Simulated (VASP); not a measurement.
# Ga32HO48 (a cell with a defect) in VASP: notebook

The runs below take Ga32HO48 (a cell with a defect) through single point, with PBE.

All numbers are computed with VASP 6.6.1; they aren't measurements. Logs are shortened: lines on timing, memory, paths and dates and some standing lists are left out, and cuts for length are marked.

**1. The cell of the first run**

The cell holds a defect, 81 atoms: a = 10.798 Å, b = 10.798 Å, c = 10.798 Å, α = 55.86°, β = 55.86°, γ = 55.86°.

**2. Single point, PBE, collinear spin**

File INCAR:

```
ALGO = Normal
EDIFF = 1E-6
ENCUT = 520
GGA = PE
ISIF = 2
ISMEAR = -1
ISPIN = 2
LASPH = T
LCHARG = F
LORBIT = 11
LREAL = Auto
LUSENCCL = F
LWAVE = F
MAGMOM = 0.01 0.01 0.01 0.01 0.01 0.01 0.01 0.01 0.01 0.01 0.01 0.01 0.01 0.01 0.01 0.01 0.01 0.01 0.01 0.01 0.01 0.01 0.01 0.01 0.01 0.01 0.01 0.01 0.01 0.01 0.01 0.01 0.01 0 0.01 0.01 0.01 0.01 0.01 0.01 0.01 0.01 0.01 0.01 0.01 0.01 0.01 0.01 0.01 0.01 0.01 0.01 0.01 0.01 0.01 0.01 0.01 0.01 0.01 0.01 0.01 0.01 0.01 0.01 0.01 0.01 0.01 0.01 0.01 0.01 0.01 0.01 0.01 0.01 0.01 0.01 0.01 0.01 0.01 0.01 0
NBANDS = 402
NELM = 150
NUPDOWN = 1.0
PREC = Accurate
SIGMA = 0.01
```

File KPOINTS:

```
k-points
0
Gamma
  1 1 1
```

File POSCAR:

```
Ga32HO48
1.0
    5.0579508900      2.9202093400      9.0826160100
   -5.0579508900      2.9202093400      9.0826160100
    0.0000000000     -5.8404185800      9.0826160400
Ga O H
32 48 1
Direct
    0.4290321151      0.4248913078      0.4278207325
    0.3207233260      0.3201452263      0.3241843554
    0.0706735329      0.0690412513      0.0737360537
    0.1786431003      0.1922331887      0.1577774590
    0.4273538882      0.4281809030      0.9290992784
    0.3255339760      0.3255268585      0.8147179632
    0.0667472561      0.0779830314      0.5892678222
    0.1794626096      0.1815215462      0.6817830347
    0.4382140387      0.9186904318      0.4351155784
    0.3272752354      0.8151915979      0.3180892417
    0.0717360698      0.5723854544      0.0722309001
    0.1791033594      0.6748649938      0.1789672002
    0.4281743126      0.9274452733      0.9284498880
    0.3214629105      0.8210687895      0.8240711989
    0.0735115355      0.5722004423      0.5722689398
    0.1763069181      0.6815708195      0.6783465137
    0.9263820689      0.4273598255      0.4299369454
    0.8207644563      0.3223608429      0.3224966070
    0.5700695188      0.0714494146      0.0745368804
    0.6784414470      0.1765437308      0.1791739218
    0.9274026453      0.4297360893      0.9273669574
    0.8197803663      0.3221104492      0.8256215130
    0.5723689004      0.0706078008      0.5743601289
    0.6791183131      0.1766049326      0.6786268759
    0.9231433554      0.9244446729      0.4296467424
    0.8247793989      0.8187708391      0.3221008443
    0.5719146903      0.5701918582      0.0730398351
    0.6779939769      0.6772654210      0.1783701181
    0.9249791270      0.9252501854      0.9336561831
    0.8209832059      0.8225955189      0.8231921869
    0.5720923560      0.5692627516      0.5738721976
    0.6784295051      0.6760018421      0.6798574479
    0.3770128295      0.2243618812      0.0240113007
    0.1896965368      0.0401391337      0.3776286308
    0.0255715422      0.3761083581      0.2211528812
    0.1226546982      0.2773321589      0.4781043203
    0.4646063874      0.1209618883      0.2821075109
    0.2762457253      0.4711052685      0.1268536393
    0.3756680341      0.2220085746      0.5280850632
    0.2238033898      0.0251474475      0.8764026910
    0.0262719958      0.3763944146      0.7251129614
    0.1271345813      0.2778677569      0.9681516031
    0.4732053291      0.1246932461      0.7767422731
    0.2778254113      0.4762727711      0.6215692430
    0.3748990003      0.7220146680      0.0283816198
    0.2234158638      0.5257983964      0.3759962493
    0.0263636985      0.8727548741      0.2241482243
    0.1253665900      0.7805997213      0.4711506969
    0.4756757230      0.6210816425      0.2765081098
    0.2757687136      0.9747375405      0.1254589946
    0.3738098799      0.7283635399      0.5244785237
    0.2230829485      0.5274267497      0.8743875735
    0.0259440091      0.8773724024      0.7245650229
    0.1243541157      0.7758736879      0.9750562502
    0.4722642511      0.6247582189      0.7771333854
    0.2771416832      0.9729659560      0.6239975704
    0.8748707679      0.2222205006      0.0290756847
    0.7204176797      0.0246985878      0.3770987394
    0.5261586197      0.3721887578      0.2245536658
    0.6255401045      0.2757411368      0.4738115703
    0.9703020762      0.1230198283      0.2799829867
    0.7770196061      0.4726953781      0.1248481353
    0.8752711174      0.2225227868      0.5301001923
    0.7219563560      0.0265156377      0.8772773452
    0.5266720028      0.3744388126      0.7231543701
    0.6233923814      0.2753255381      0.9769040326
    0.9725135045      0.1230111876      0.7855482232
    0.7762556797      0.4709029719      0.6281670214
    0.8735442768      0.7236222992      0.0285884908
    0.7224082514      0.5263047262      0.3759022183
    0.5198998821      0.8760743565      0.2284867072
    0.6304102044      0.7706189600      0.4755202754
    0.9735166671      0.6225361933      0.2780522402
    0.7732084828      0.9718648205      0.1293051772
    0.8759946927      0.7213745674      0.5280751012
    0.7229265254      0.5258413774      0.8764580181
    0.5265463488      0.8735607896      0.7240081999
    0.6241957669      0.7768724174      0.9750267587
    0.9735404436      0.6267063129      0.7764303983
    0.7768714869      0.9723296916      0.6258054228
    0.0917088484      0.0336159554      0.3968451286
```

Potentials or basis: VASP PAW PBE potentials, release 64 (Ga_d, O, H).

Run with:

```console
$ cat potpaw_PBE.64/Ga_d/POTCAR potpaw_PBE.64/O/POTCAR potpaw_PBE.64/H/POTCAR > POTCAR
$ mpirun -np 1 vasp_gam > vasp.out
```

OUTCAR:

```text
EDIFF = 1E-6
   ENCUT = 520
   GGA = PE
   ISIF = 2
   ISMEAR = -1
   ISPIN = 2
   LASPH = T
   LORBIT = 11
   LREAL = Auto
   NELM = 150
   NUPDOWN = 1.0
   PREC = Accurate

 ion  position               nearest neighbor table
   1  0.429  0.425  0.428-  60 1.95  49 1.95  44 1.95  39 2.09  59 2.10  46 2.10   2 2.88
   2  0.321  0.320  0.324-  38 1.95  37 1.95  36 1.95  59 2.11  46 2.11  39 2.11   1 2.88
   3  0.071  0.069  0.074-  47 1.94  57 1.94  40 1.95  50 2.11  61 2.12  42 2.15   4 2.87
   4  0.179  0.192  0.158-  33 1.90  35 1.93  42 1.98  34 2.02  50 2.12  61 2.19   3 2.87   6 2.88

   5  0.427  0.428  0.929-  55 1.95  38 1.95  66 1.95  33 2.09  52 2.11  65 2.12   6 2.90
   6  0.326  0.326  0.815-  44 1.93  43 1.95  42 1.97  65 2.07  52 2.11  33 2.14   4 2.88   5 2.90

   7  0.067  0.078  0.589-  53 1.95  63 1.96  67 1.99  56 2.04  36 2.05  34 2.05   8 2.81  29 2.91

   8  0.179  0.182  0.682-  41 1.93  39 1.93  40 1.93  36 2.13  67 2.15  56 2.18   7 2.81
   9  0.438  0.919  0.435-  72 1.89  37 1.92  56 1.94  51 2.06  71 2.11
  10  0.327  0.815  0.318-  49 1.91  48 1.95  50 1.95  71 2.06  51 2.12  34 2.27
  11  0.072  0.572  0.072-  35 1.95  69 1.95  52 1.96  54 2.10  73 2.10  38 2.11  12 2.88
  12  0.179  0.675  0.179-  46 1.94  45 1.95  47 1.96  38 2.10  54 2.10  73 2.11  11 2.88
  13  0.428  0.927  0.928-  78 1.95  43 1.95  50 1.96  40 2.10  77 2.11  45 2.11  14 2.88
  14  0.321  0.821  0.824-  54 1.95  55 1.95  56 1.97  40 2.10  77 2.10  45 2.11  13 2.88
  15  0.074  0.572  0.572-  46 1.95  75 1.95  41 1.95  44 2.09  79 2.11  48 2.13  16 2.89
  16  0.176  0.682  0.678-  53 1.94  52 1.95  51 1.96  79 2.10  48 2.12  44 2.13  15 2.89
[... 10 lines left out ...]
  27  0.572  0.570  0.073-  76 1.94  45 1.95  59 1.96  49 2.09  62 2.11  78 2.12  28 2.89
[... 52 lines left out ...]
  79  0.974  0.627  0.776-  30 1.95  21 1.95  16 2.10  15 2.11
  80  0.777  0.972  0.626-  30 1.95  25 1.95  23 2.10  24 2.10
  81  0.092  0.034  0.397-  34 0.99

  LATTYP: Found a trigonal (rhomboedric) cell.
 ALAT       =    10.7983518826
 COS(alpha) =     0.5612023825

  Lattice vectors:

 A1 = (   5.0579508900,   2.9202093400,   9.0826160100)
 A2 = (  -5.0579508900,   2.9202093400,   9.0826160100)
 A3 = (   0.0000000000,  -5.8404185800,   9.0826160400)

Analysis of symmetry for initial positions (statically):
=====================================================================
 Subroutine PRICEL returns:
 Original cell was already a primitive cell.

 Routine SETGRP: Setting up the symmetry group for a
 trigonal (rhombohedral) supercell.

[... 306 lines left out ...]
  ---------------------------------------------------
  ext. energy  EPLUGINS =         0.00000000
  ---------------------------------------------------
  free energy    TOTEN  =      -476.85580672 eV

  energy without entropy =     -476.85580672  energy(sigma->0) =     -476.85580672

 E-fermi :   4.3252     XC(G=0): -11.9775

 val. band max:        6.4792247708   @ k =   0.0000   0.0000   0.0000
 cond. band min:       6.5131581598   @ k =   0.0000   0.0000   0.0000
 fundamental gap:      0.0339333890
 Fermi energy:         6.7927488708

 spin component 1

 k-point     1 :       0.0000    0.0000    0.0000
  band No.  band energies     occupation
      1     -15.2466      1.00000
      2     -14.4740      1.00000
      3     -13.7741      1.00000
      4     -13.7701      1.00000
      5     -13.7272      1.00000
      6     -13.7198      1.00000
[... 356 lines left out ...]
    363      10.2252      0.00000
    364      10.2475      0.00000
 Fermi energy:         4.3251679601

 spin component 2

 k-point     1 :       0.0000    0.0000    0.0000
  band No.  band energies     occupation
      1     -15.2350      1.00000
      2     -14.4609      1.00000
      3     -13.7614      1.00000
      4     -13.7576      1.00000
      5     -13.7146      1.00000
      6     -13.7071      1.00000
[... 356 lines left out ...]
    363      10.2518      0.00000
    364      10.2739      0.00000
 [bands above 364 left out]

------------------------ aborting loop because EDIFF is reached ----------------------------------------

  FORCE on cell =-STRESS in cart. coord.  units (eV):
  Direction    XX          YY          ZZ          XY          YZ          ZX
  --------------------------------------------------------------------------------------
  -------------------------------------------------------------------------------------
  Total       18.1872744     17.6151012     14.1258319      0.0810121     -0.8186220      0.2299822
  in kB       36.2015702     35.0626657     28.1173134      0.1612537     -1.6294581      0.4577771
  external PRESSURE =      33.1271831 kB  Pullay stress =       0.0000000 kB

 VOLUME and BASIS-vectors are now :
 -----------------------------------------------------------------------------
  energy-cutoff  :      520.00
  volume of cell :      804.92
      direct lattice vectors                 reciprocal lattice vectors
     5.057950890  2.920209340  9.082616010     0.098854262  0.057073535  0.036700146
    -5.057950890  2.920209340  9.082616010    -0.098854262  0.057073535  0.036700146
     0.000000000 -5.840418580  9.082616040     0.000000000 -0.114147069  0.036700146

 POSITION                                       TOTAL-FORCE (eV/Angst)
 -----------------------------------------------------------------------------------
      0.02094     -0.00502     11.64159         0.000205      0.002506      0.013961
      0.00292     -0.02190      8.76520         0.000739      0.004057     -0.007253
      0.00826     -0.02265      1.93869        -0.000294      0.007273      0.002534
     -0.06874      0.16155      4.80156        -0.008946     -0.002303      0.032841
     -0.00418     -2.92799     16.20915         0.002431      0.000580      0.015153
      0.00004     -2.85706     13.31311        -0.006290     -0.010607     -0.007949
[... 73 lines left out ...]
     -0.98862      1.45307     21.57127        -0.000691      0.000877      0.001518
      0.29383     -1.95177      4.74267         0.058488     -0.100057     -0.224997
 -----------------------------------------------------------------------------------
    total drift:                               -0.002698     -0.010700     -0.004643

  FREE ENERGIE OF THE ION-ELECTRON SYSTEM (eV)
  ---------------------------------------------------
  free  energy   TOTEN  =      -476.8558067170 eV

  energy  without entropy=     -476.8558067170  energy(sigma->0) =     -476.85580672

 total charge

# of ion       s       p       d       tot
------------------------------------------
    1        0.673   0.702  10.229  11.604
    2        0.672   0.692  10.220  11.585
    3        0.676   0.692  10.217  11.585
    4        0.684   0.723  10.238  11.645
    5        0.674   0.696  10.222  11.591
    6        0.676   0.700  10.225  11.601
[... 73 lines left out ...]
   80        1.561   3.492   0.000   5.053
   81        0.588   0.128   0.000   0.716
--------------------------------------------------
tot         97.145 190.165 327.133 614.444

 magnetization (x)

# of ion       s       p       d       tot
------------------------------------------
    1        0.015   0.001   0.000   0.016
    2        0.016   0.001   0.000   0.017
    3        0.017   0.001   0.000   0.018
    4        0.015   0.001  -0.000   0.016
    5        0.016   0.001   0.000   0.017
    6        0.016   0.001   0.000   0.017
[... 73 lines left out ...]
   80        0.006  -0.001   0.000   0.005
   81        0.000   0.000   0.000   0.001
--------------------------------------------------
tot          0.812  -0.012   0.001   0.801
```

Wall time 7.2 min (1 × NVIDIA H100 80GB with 1 thread of Intel Xeon Platinum 8481C at 2.70GHz (Sapphire Rapids), shared host); peak memory 2 GiB.

Results:

```yaml
Free_energy: -476.8558 eV
Pressure: 3.3 GPa
Largest_force: 0.253 eV/Å
Net_moment: 1.00 μB per cell
Valence_electrons_inside_the_program's_atomic_spheres: Ga 11.60, 11.59, 11.64, 11.62, 11.58, 11.61 (each value once); O 5.07, 5.14, 5.05, 5.06, 5.04 (each value once); H 0.72
```

Forces on the atoms (eV/Å):
```
Ga   0.000  0.003  0.014
Ga   0.001  0.004 -0.007
Ga   0.000  0.007  0.003
Ga  -0.009 -0.002  0.033
Ga   0.002  0.001  0.015
Ga  -0.006 -0.011 -0.008
Ga  -0.007  0.022 -0.025
Ga   0.004 -0.005 -0.004
Ga  -0.014 -0.002 -0.008
Ga   0.009  0.011 -0.002
Ga  -0.007  0.010 -0.005
Ga  -0.002 -0.002  0.013
Ga   0.001  0.001  0.012
Ga  -0.002  0.001 -0.011
Ga  -0.001 -0.005 -0.007
Ga  -0.001  0.003  0.011
Ga  -0.013  0.009  0.012
Ga  -0.006 -0.013 -0.003
Ga   0.002  0.000 -0.011
Ga  -0.004  0.000  0.007
Ga   0.000 -0.003  0.016
Ga   0.005  0.007 -0.005
Ga  -0.004  0.000 -0.008
Ga  -0.008 -0.009  0.010
Ga  -0.001 -0.007 -0.001
Ga  -0.004 -0.001 -0.018
Ga   0.003 -0.001 -0.007
Ga   0.005  0.001  0.011
Ga  -0.006  0.016  0.013
Ga  -0.001 -0.001 -0.006
Ga   0.005 -0.002 -0.007
Ga   0.002 -0.002  0.013
O    0.001 -0.004  0.009
O    0.064  0.007  0.051
O   -0.014 -0.010  0.012
O   -0.002  0.013 -0.001
O   -0.002  0.001 -0.008
O   -0.001  0.005  0.000
O   -0.002  0.000 -0.002
O    0.001  0.000  0.005
O    0.000 -0.002  0.001
O   -0.006 -0.002 -0.008
O   -0.005 -0.002  0.008
O   -0.005 -0.001  0.006
O   -0.002  0.002  0.007
O    0.003  0.000  0.003
O    0.000  0.004  0.008
O   -0.005  0.004  0.011
O    0.009 -0.002 -0.002
O   -0.007 -0.005  0.008
O    0.001 -0.003  0.000
O   -0.001 -0.001  0.004
O   -0.006  0.017 -0.002
O   -0.004  0.007  0.000
O   -0.003  0.005  0.005
O   -0.009  0.004  0.003
O    0.006  0.004  0.013
O   -0.004  0.001 -0.007
O   -0.001  0.001  0.000
O   -0.003 -0.005 -0.002
O    0.006 -0.009  0.020
O    0.003 -0.006  0.007
O   -0.013  0.002 -0.008
O   -0.003  0.003 -0.001
O   -0.001 -0.005  0.007
O    0.001  0.003  0.000
O   -0.004  0.006  0.004
O   -0.001  0.005  0.000
O    0.001  0.004  0.003
O   -0.003  0.004  0.002
O    0.004  0.007  0.006
O    0.007  0.007  0.006
O   -0.002  0.006  0.005
O   -0.001  0.009  0.003
O    0.004 -0.004 -0.001
O    0.002  0.002  0.004
O   -0.004  0.001  0.004
O   -0.001  0.000 -0.002
O    0.001  0.002  0.002
O   -0.001  0.001  0.002
H    0.058 -0.100 -0.225
```

Caveat: the k points lie up to 0.75 Å⁻¹ apart; the total moment is fixed, so each spin has its own Fermi level and the state may be an excited one.

(Part 1 of 2 ends here.)
